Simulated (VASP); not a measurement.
Wanted: the native input for a VASP 6.6.1 run.

```
Task                   : single point
Functional             : PBEsol
Potentials or basis    : VASP PAW PBE potentials, release 64 (Mg, O)
Cutoff                 : 520 eV
k mesh                 : 12 × 12 × 12
Occupations            : gaussian, width 0.05 eV
Spin                   : no spin polarisation
Dipole correction      : no
Further INCAR settings : ALGO = Normal; EDIFF = 1e-07; NBANDS = 14
```

The structure of MgO2 lies in POSCAR:

```
MgO2
1.0
    1.6047610160      0.9265092046      3.5463885580
   -1.6047610160      0.9265092046      3.5463885580
    0.0000000000     -1.8530184092      3.5463885580
Mg O
1 2
Direct
    0.0000000000      0.0000000000      0.0000000000
    0.4287860000      0.4287860000      0.4287860000
    0.5712140000      0.5712140000      0.5712140000
```

This cell differs from its parent crystal: strain +0.000 along x and y, +0.015 along z.

One way to write it, as run:

INCAR

```
PREC = Accurate
ENCUT = 520
EDIFF = 1E-7
ISMEAR = 0
SIGMA = 0.05
LREAL = F
LASPH = T
NELM = 80
ALGO = Normal
ISIF = 2
LWAVE = F
LCHARG = F
GGA = PS
NBANDS = 14
```

KPOINTS

```
Automatic mesh
0
Gamma
  12 12 12
```

Potentials or basis: VASP PAW PBE potentials, release 64 (Mg, O).

The run is started by

```console
$ cat potpaw_PBE.64/Mg/POTCAR potpaw_PBE.64/O/POTCAR > POTCAR
$ mpirun -np 1 vasp_std > vasp.out
```

Results of the run:

```json
{
  "Pressure": "-7.5 GPa",
  "Largest force": "0.489 eV/Å",
  "Band gap on the k mesh": "1.91 eV"
}
```

Caveat: the cell differs from its parent crystal (strain +0.000 along x and y, +0.015 along z); the stress differs along the axes, from -13 to -5 GPa; the PAW data sets were made with another functional, which shifts forces and pressure a little.

Wall time 2 min on 1 thread of Intel(R) Xeon(R) Platinum 8488C (Sapphire Rapids), with other jobs on the host, peak memory 0.22 GiB.
